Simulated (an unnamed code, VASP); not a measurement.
# Two plane-wave programs on HBr

```
H Br
1.0
     3.06000   -2.72000    0.00000
     3.06000    2.72000    0.00000
     0.00000    0.00000    5.61400
H Br
2 2
Direct
  0.92500 0.07500 0.17900
  0.07500 0.92500 0.67900
  0.75000 0.25000 0.00000
  0.25000 0.75000 0.50000
```

Alike in both runs: task single point; functional LDA; k mesh 4 × 4 × 4; no spin polarisation.

|  | VASP | unnamed code |
| --- | --- | --- |
| version | VASP 6.6.1 | unnamed code |
| potentials or method | VASP PAW LDA potentials, release 64 (H, Br), cutoff 500 eV | plane waves, PAW |
| occupations | gaussian, width 0.01 eV | fixed |
| valence electrons in the cell | 16 | 16 |

The unnamed code gave:

```
gap on the k mesh at the Fermi level (eV) : 4.35
```

Task: Which values does VASP return?

Result: gap on the k mesh at the Fermi level (eV): 4.36.

LDA's correlation is that of Perdew and Zunger in VASP and of Perdew and Wang (1992) in the unnamed code.
